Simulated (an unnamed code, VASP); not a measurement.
**Two plane-wave programs on Ga3Se**

```xyz
4
Lattice="4.4533 0.0000 0.0000 0.0000 4.4533 0.0000 0.0000 0.0000 4.2588" Properties=species:S:1:pos:R:3 pbc="T T T"
Ga    0.0000    2.2267    2.1294
Ga    2.2267    0.0000    2.1294
Ga    2.2267    2.2267    0.0000
Se    0.0000    0.0000    0.0000
```

Change from the starting cell: strain +0.030 along x and y, -0.015 along z, atoms carried along.

Alike in both runs: task single point; functional PBE; dispersion D3(BJ); k mesh 12 × 12 × 12; occupations gaussian, width 0.15 eV; no spin polarisation.

|  | VASP | unnamed code |
| --- | --- | --- |
| version | VASP 6.6.1 | unnamed code |
| potentials or method | VASP PAW PBE potentials, release 64 (Ga_d, Se) | scalar-relativistic, plane waves, PAW |
| plane-wave cutoff (eV) | 520 | 420 |
| valence electrons in the cell | 45 | 55 |

The unnamed code gave:

| Property | Result |
| --- | --- |
| gap on the k mesh at the Fermi level (eV) | none |
| pressure (GPa) | -1.8 |
| traceless stress, the component that is largest in VASP (GPa) | 0.11 |

Problem. Estimate VASP's values.

Solution. gap on the k mesh at the Fermi level (eV): none; pressure (GPa): -1.7; traceless stress, the component that is largest in VASP (GPa): 0.12.

A gap of «none» marks a metal or a gap that the smearing closes. VASP's potentials hold 45 valence electrons a cell and the unnamed code's 55, so a difference there can come from the potentials and not from the codes.

Time and hardware:

- unnamed code: 7.3 s of wall time on 2 threads of an Intel Xeon 6975P-C (Granite Rapids), started by `dft run input.yaml --threads 2 --pin off --max-ram 5120MiB --backend cpu --events-out ev --progress --plain --runs-dir out`.

Each time is that of a single run on a shared host, so it is rough. A run may also have computed things that aren't shown. The unnamed code was a development build.
